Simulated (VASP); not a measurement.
CdS, 2 atoms in the cell. Symmetry: Imm2, No. 44, orthorhombic system. The conventional cell has a = 4.070 Å, b = 4.243 Å, c = 5.878 Å, α = 90.00°, β = 90.00°, γ = 90.00°. Cd (site symmetry mm2) has 4 S at 2.54 to 2.55 Å within 3.4 Å. S (site symmetry mm2) has 4 Cd at 2.54 to 2.55 Å within 3.4 Å.  This cell differs from its parent crystal: shear xy strain +4.2%.

```yaml
Program: VASP 6.6.1
Task: single point
Functional: HSE06
Potentials_or_basis: VASP PAW PBE potentials, release 64 (Cd, S)
Cutoff: 520 eV
k_mesh: 6 × 6 × 6
Occupations: gaussian, width 0.01 eV
Spin: no spin polarisation
Dipole_correction: no
Grid_for_exact_exchange_PRECFOCK: Normal
Further_INCAR_settings: ALGO = Normal; EDIFF = 1e-06; NBANDS = 16
Share_of_exact_exchange: 0.25
Screening_parameter: 0.2079 1/Å
```

Potentials or basis: VASP PAW PBE potentials, release 64 (Cd, S).

Launch:

```bash
$ cat potpaw_PBE.64/Cd/POTCAR potpaw_PBE.64/S/POTCAR > POTCAR
$ cp INCAR.step1 INCAR
$ mpirun -np 2 vasp_std > vasp.out
$ cp INCAR.step2 INCAR
$ mpirun -np 2 vasp_std > vasp.out
```

Hardware: 2 MPI ranks on Intel(R) Xeon(R) Platinum 8488C (Sapphire Rapids), with other jobs on the host.

Question: Estimate the wall time of this run.

Answer: Run time: 29 min on 2 MPI ranks on Intel(R) Xeon(R) Platinum 8488C (Sapphire Rapids) (shared host), peak memory 0.32 GiB a rank. Counts: k points 46.
